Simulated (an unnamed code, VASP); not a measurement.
**GaN in VASP and in the unnamed code**

File INCAR:

```
PREC = Accurate
ENCUT = 520
EDIFF = 1E-8
ISMEAR = -1
SIGMA = 0.02
LREAL = F
LASPH = T
NELM = 120
ALGO = Normal
ISIF = 2
LWAVE = F
LCHARG = F
GGA = CA
LEFG = T
NBANDS = 16
GGA_COMPAT = F
```

Contents of KPOINTS:

```
regular mesh
0
Gamma
  12 12 12
```

POSCAR

```
GaN
1.0
    0.0000000000      1.9925000000      1.9925000000
    1.9925000000      0.0000000000      1.9925000000
    1.9925000000      1.9925000000      0.0000000000
Ga N
1 1
Direct
    0.5000000000      0.5000000000      0.5000000000
    0.0000000000      0.0000000000      0.0000000000
```

Input for the unnamed code:

```yaml
crystal:
  lattice:
    - [0.0, 1.9925, 1.9925]
    - [1.9925, 0.0, 1.9925]
    - [1.9925, 1.9925, 0.0]
  atoms:
    - { symbol: Ga, position: [0.5, 0.5, 0.5] }
    - { symbol: "N", position: [0.0, 0.0, 0.0] }
kpoints:
  mp_grid: { grid: [12, 12, 12] }
scf:
  occupations: { method: fermi_dirac, width: 0.02 }
hamiltonian:
  xc: lda
  pseudopotentials: { kind: paw, frozen_core: stored }
output:
  forces: true
  stress: true
  populations: true
  efg: { quadrupole_moments_barn: { Ga: 0.107, "N": 0.02044 } }
```

Alike in both runs: task electric field gradients; functional LDA; k mesh 12 × 12 × 12; occupations fermi-dirac, width 0.02 eV; no spin polarisation.

```csv
,VASP,unnamed code
version,VASP 6.6.1,unnamed code
potentials or method,"VASP PAW LDA potentials, release 64 (Ga_d, N)","plane-wave PAW, scalar-relativistic"
plane-wave cutoff (eV),520,420
valence electrons in the cell,18,18
```

The unnamed code gave:

```
gap on the k mesh at the Fermi level (eV) : 1.61
```

Q: Estimate VASP's values.

A: gap on the k mesh at the Fermi level (eV): 1.63.

LDA's correlation is that of Perdew and Zunger in VASP and of Perdew and Wang (1992) in the unnamed code.

Time and hardware:

|  | VASP | unnamed code |
| --- | --- | --- |
| wall time | not given | 0.77 s |
| run on | 1 core | 1 thread |
| processor | Intel Xeon 8259CL | Intel Xeon 6975P-C (Granite Rapids) |
| launch command | `mpirun -np 1 vasp_std > vasp.out` | `dft run input.yaml --threads 1 --pin off --max-ram 3072MiB --backend cpu --events-out ev --progress --plain --runs-dir out` |

Each time is that of a single run on a shared host, so it is rough. A time includes anything else that the run computed. The unnamed code was a development build.
